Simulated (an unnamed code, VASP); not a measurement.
## Two plane-wave programs on HgSe

```xyz
2
Lattice="0.0000 3.0262 3.0927 3.0262 0.0000 3.0927 3.0262 3.0262 0.0000" Properties=species:S:1:pos:R:3 pbc="T T T"
Hg    0.0000    0.0000    0.0000
Se    1.5131    1.5131    1.5463
```

Change from the starting cell: biaxial_xy strain -2.1%.

Alike in both runs: task single point; functional PBE; k mesh 8 × 8 × 8; occupations fermi-dirac, width 0.02 eV; no spin polarisation.

|  | VASP | unnamed code |
| --- | --- | --- |
| version | VASP 6.6.1 | unnamed code |
| potentials or method | VASP PAW PBE potentials, release 64 (Hg, Se) | plane waves, PAW |
| plane-wave cutoff (eV) | 500 | 420 |
| valence electrons in the cell | 18 | 36 |

The unnamed code gave:

| Item | Value |
| --- | --- |
| pressure (GPa) | 4.1 |
| traceless stress, the component that is largest in VASP (GPa) | -0.15 |

Estimate VASP's values.

pressure (GPa): 4.4; traceless stress, the component that is largest in VASP (GPa): -0.15.

The functional is the same, so the differences come from potentials, cutoffs and numerics. VASP's potentials hold 18 valence electrons a cell and the unnamed code's 36, so a difference there can come from the potentials and not from the codes.

Neither program's run includes spin-orbit coupling.
